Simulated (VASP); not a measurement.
# CaO (Fm-3m) in VASP: notebook, part 2 of 2

VASP 6.6.1. Earlier steps stand in the parts before.

### 3 Single point, r2SCAN

File POSCAR:

```
CaO
1.0
    0.0000000000      2.3975501188      2.3975501188
    2.3975501188      0.0000000000      2.3975501188
    2.3975501188      2.3975501188      0.0000000000
Ca O
1 1
Direct
    0.0000000000      0.0000000000      0.0000000000
    0.5000000000      0.5000000000      0.5000000000
```

File INCAR.step1:

```
  PREC = Accurate
  ENCUT = 660
  ISMEAR = 0
  SIGMA = 0.01
  LREAL = False
  LASPH = True
  NELM = 120
  NBANDS = 15
  GGA = PE
  ALGO = Normal
  EDIFF = 1E-5
  LWAVE = True
  LCHARG = False
  GGA_COMPAT = False
```

File INCAR.step2:

```
  PREC = Accurate
  ENCUT = 660
  EDIFF = 1E-6
  ISMEAR = 0
  SIGMA = 0.01
  LREAL = False
  LASPH = True
  NELM = 120
  ALGO = Normal
  ISIF = 2
  LWAVE = False
  LCHARG = False
  METAGGA = R2SCAN
  LMIXTAU = True
  NBANDS = 15
  ISTART = 1
  GGA_COMPAT = False
```

File KPOINTS:

```
Automatic mesh
0
Gamma
  6 6 6
```

Potentials or basis: VASP PAW PBE potentials, release 64 (Ca_sv, O).

The run is started by

```bash
$ cat potpaw_PBE.64/Ca_sv/POTCAR potpaw_PBE.64/O/POTCAR > POTCAR
$ cp INCAR.step1 INCAR
$ mpirun -np 1 vasp_std > vasp.out
$ cp INCAR.step2 INCAR
$ mpirun -np 1 vasp_std > vasp.out
```

OUTCAR:

```text
PREC = Accurate
   ENCUT = 660
   EDIFF = 1E-6
   ISMEAR = 0
   LREAL = False
   LASPH = True
   NELM = 120
   ISIF = 2
   METAGGA = R2SCAN
   ISTART = 1

 ion  position               nearest neighbor table
   1  0.000  0.000  0.000-   2 2.40   2 2.40   2 2.40   2 2.40   2 2.40   2 2.40
   2  0.500  0.500  0.500-   1 2.40   1 2.40   1 2.40   1 2.40   1 2.40   1 2.40

  LATTYP: Found a face centered cubic cell.
 ALAT       =     4.7951002376

  Lattice vectors:

 A1 = (   0.0000000000,   2.3975501188,   2.3975501188)
 A2 = (   2.3975501188,   0.0000000000,   2.3975501188)
 A3 = (   2.3975501188,   2.3975501188,   0.0000000000)

Analysis of symmetry for initial positions (statically):
=====================================================================
 Subroutine PRICEL returns:
 Original cell was already a primitive cell.

 Routine SETGRP: Setting up the symmetry group for a
 face centered cubic supercell.

 Subroutine GETGRP returns: Found 48 space group operations
 (whereof 48 operations were pure point group operations)
 out of a pool of 48 trial point group operations.

The static configuration has the point symmetry O_h .

Analysis of symmetry for dynamics (positions and initial velocities):
[... 166 lines left out ...]
      8       2.0523      2.00000
      9       7.5410      0.00000
     10       8.9250      0.00000
     11       8.9250      0.00000
     12       8.9250      0.00000
     13      10.5325      0.00000
     14      10.5325      0.00000
[... 257 lines left out ...]
      2     -17.3762      2.00000
      3     -17.2920      2.00000
      4     -17.1872      2.00000
      5     -13.8686      2.00000
      6       0.8542      2.00000
      7       0.9749      2.00000
      8       1.2590      2.00000
      9       7.6621      0.00000
     10      10.4205      0.00000
     11      11.1581      0.00000
     12      12.3421      0.00000
     13      12.5595      0.00000
     14      15.9329      0.00000
     15      16.9153      0.00000

------------------------ aborting loop because EDIFF is reached ----------------------------------------

  FORCE on cell =-STRESS in cart. coord.  units (eV):
  Direction    XX          YY          ZZ          XY          YZ          ZX
  --------------------------------------------------------------------------------------
  -------------------------------------------------------------------------------------
  Total        0.1509525      0.1509525      0.1509525      0.0000000      0.0000000      0.0000000
  in kB        8.7744090      8.7744090      8.7744090      0.0000000      0.0000000      0.0000000
  external PRESSURE =       8.7744090 kB  Pullay stress =       0.0000000 kB

 VOLUME and BASIS-vectors are now :
 -----------------------------------------------------------------------------
  energy-cutoff  :      660.00
  volume of cell :       27.56
      direct lattice vectors                 reciprocal lattice vectors
     0.000000000  2.397550119  2.397550119    -0.208546214  0.208546214  0.208546214
     2.397550119  0.000000000  2.397550119     0.208546214 -0.208546214  0.208546214
     2.397550119  2.397550119  0.000000000     0.208546214  0.208546214 -0.208546214

 POSITION                                       TOTAL-FORCE (eV/Angst)
 -----------------------------------------------------------------------------------
      0.00000      0.00000      0.00000         0.000000      0.000000      0.000000
      2.39755      2.39755      2.39755        -0.000000     -0.000000     -0.000000
 -----------------------------------------------------------------------------------
    total drift:                                0.000000      0.000000      0.000000

  FREE ENERGIE OF THE ION-ELECTRON SYSTEM (eV)
  ---------------------------------------------------
  free  energy   TOTEN  =       -19.4585104095 eV

  energy  without entropy=      -19.4585104095  energy(sigma->0) =      -19.45851041
```

Wall time 19 s (1 thread of Intel Xeon 6975P-C (Granite Rapids), shared host); peak memory 0.17 GiB.

Results:

```yaml
Free_energy: -19.4585 eV
Pressure: 0.9 GPa
Band_gap_on_the_k_mesh: 4.19 eV (least direct gap 4.56 eV)
```

Levels at points of the mesh, in eV from the valence-band top:
| k point | band 5 | band 6 | band 7 | band 8 | band 9 | band 10 | band 11 | band 12 |
| --- | --- | --- | --- | --- | --- | --- | --- | --- |
| (0.00, 0.00, 0.00) | -16.49 | 0.00 | 0.00 | 0.00 | 5.49 | 6.87 | 6.87 | 6.87 |
| (0.50, 0.00, 0.00) | -15.18 | -2.62 | -1.21 | -1.21 | 7.73 | 9.09 | 9.09 | 9.27 |
| (0.50, 0.50, 0.00) | -16.27 | -1.29 | -0.37 | -0.37 | 4.19 | 8.82 | 9.67 | 10.29 |

Caveat: the PAW data sets were made with another functional, which shifts forces and pressure a little.

### 4 Single point, PBE

File INCAR:

```
PREC = Accurate
ENCUT = 600
EDIFF = 1E-6
ISMEAR = 0
SIGMA = 0.01
LREAL = False
LASPH = True
NELM = 120
ALGO = Normal
ISIF = 2
LWAVE = False
LCHARG = False
GGA = PE
NBANDS = 15
GGA_COMPAT = False
```

File KPOINTS:

```
regular mesh
0
Gamma
  10 10 10
```

POSCAR is that of step 3.

Potentials or basis: VASP PAW PBE potentials, release 64 (Ca_sv, O).

The run is started by

```bash
$ cat potpaw_PBE.64/Ca_sv/POTCAR potpaw_PBE.64/O/POTCAR > POTCAR
$ mpirun -np 1 vasp_std > vasp.out
```

OUTCAR:

```text
PREC = Accurate
   ENCUT = 600
   EDIFF = 1E-6
   ISMEAR = 0
   LREAL = False
   LASPH = True
   NELM = 120
   ISIF = 2
   GGA = PE

 ion  position               nearest neighbor table
   1  0.000  0.000  0.000-   2 2.40   2 2.40   2 2.40   2 2.40   2 2.40   2 2.40
   2  0.500  0.500  0.500-   1 2.40   1 2.40   1 2.40   1 2.40   1 2.40   1 2.40

  LATTYP: Found a face centered cubic cell.
 ALAT       =     4.7951002376

  Lattice vectors:

 A1 = (   0.0000000000,   2.3975501188,   2.3975501188)
[... 618 lines left out ...]
------------------------ aborting loop because EDIFF is reached ----------------------------------------

  FORCE on cell =-STRESS in cart. coord.  units (eV):
  Direction    XX          YY          ZZ          XY          YZ          ZX
  --------------------------------------------------------------------------------------
  -------------------------------------------------------------------------------------
  Total        0.5063688      0.5063688      0.5063688      0.0000000      0.0000000     -0.0000000
  in kB       29.4336703     29.4336703     29.4336703      0.0000000      0.0000000     -0.0000000
  external PRESSURE =      29.4336703 kB  Pullay stress =       0.0000000 kB

 VOLUME and BASIS-vectors are now :
 -----------------------------------------------------------------------------
  energy-cutoff  :      600.00
  volume of cell :       27.56
      direct lattice vectors                 reciprocal lattice vectors
     0.000000000  2.397550119  2.397550119    -0.208546214  0.208546214  0.208546214
     2.397550119  0.000000000  2.397550119     0.208546214 -0.208546214  0.208546214
     2.397550119  2.397550119  0.000000000     0.208546214  0.208546214 -0.208546214

 POSITION                                       TOTAL-FORCE (eV/Angst)
 -----------------------------------------------------------------------------------
      0.00000      0.00000      0.00000        -0.000000      0.000000      0.000000
      2.39755      2.39755      2.39755         0.000000     -0.000000     -0.000000
 -----------------------------------------------------------------------------------
    total drift:                                0.000000      0.000000      0.000000

  FREE ENERGIE OF THE ION-ELECTRON SYSTEM (eV)
  ---------------------------------------------------
  free  energy   TOTEN  =       -12.8001152795 eV

  energy  without entropy=      -12.8001152795  energy(sigma->0) =      -12.80011528
```

OSZICAR:

```text
N       E                     dE             d eps       ncg     rms          rms(c)
DAV:   1     0.133226036378E+03    0.13323E+03   -0.90779E+03  1410   0.121E+03
DAV:   2    -0.880297396558E+01   -0.14203E+03   -0.13155E+03  1753   0.308E+02
DAV:   3    -0.143279410258E+02   -0.55250E+01   -0.54881E+01  1704   0.624E+01
DAV:   4    -0.145091135269E+02   -0.18117E+00   -0.18106E+00  1992   0.951E+00
DAV:   5    -0.145113153601E+02   -0.22018E-02   -0.22018E-02  1698   0.972E-01    0.856E+00
DAV:   6    -0.128757716377E+02    0.16355E+01   -0.50675E+00  1600   0.221E+01    0.357E+00
DAV:   7    -0.128036711891E+02    0.72100E-01   -0.40585E-01  1613   0.666E+00    0.180E+00
DAV:   8    -0.128010543473E+02    0.26168E-02   -0.76422E-02  1823   0.300E+00    0.425E-01
DAV:   9    -0.127994829643E+02    0.15714E-02   -0.47056E-03  1459   0.581E-01    0.110E-01
DAV:  10    -0.128001388493E+02   -0.65588E-03   -0.73028E-04  1732   0.245E-01    0.414E-02
DAV:  11    -0.128001155974E+02    0.23252E-04   -0.50562E-05  1643   0.840E-02    0.740E-03
DAV:  12    -0.128001152795E+02    0.31788E-06   -0.73961E-06  1683   0.249E-02
   1 F= -.12800115E+02 E0= -.12800115E+02  d E =-.523282-111
```

Run time: 9.8 s. Hardware: 1 thread of Intel Xeon 6975P-C (Granite Rapids), shared host; peak memory 0.17 GiB.

What came out:

- Free energy: -12.8001 eV
- Pressure: 2.9 GPa
- Band gap on the k mesh: 3.63 eV (least direct gap 4.01 eV)

Levels at points of the mesh, in eV from the valence-band top:
```tsv
k point	band 6	band 7	band 8	band 9	band 10	band 11
(0.00, 0.00, 0.00)	0.00	0.00	0.00	4.77	6.24	6.24
(0.50, 0.00, 0.00)	-2.66	-1.22	-1.22	7.08	8.39	8.39
(0.50, 0.50, 0.00)	-1.30	-0.37	-0.37	3.63	8.10	8.93
```

A k mesh can miss the band edges.

### 5 The runs side by side

| level | potentials or basis | k mesh | cutoff (eV) | gap on the mesh (eV) | pressure (GPa) |
| --- | --- | --- | --- | --- | --- |
| LDA | VASP PAW LDA potentials, release 64 (Ca_sv, O) | 4 × 4 × 4 | 600 | 3.45 | -5.6 |
| r2SCAN | VASP PAW PBE potentials, release 64 (Ca_sv, O) | 6 × 6 × 6 | 660 | 4.19 | 0.9 |
| PBE | VASP PAW PBE potentials, release 64 (Ca_sv, O) | 10 × 10 × 10 | 600 | 3.63 | 2.9 |

Alike in all rows: task single point; no spin polarisation; cell as given; smearing gaussian 0.01 eV.

Caveats: some runs use coarse meshes; the PAW data sets were made with another functional, which shifts forces and pressure a little (at least some runs).

Total energies depend on the potentials used, so only differences within one code and one set of settings carry meaning.
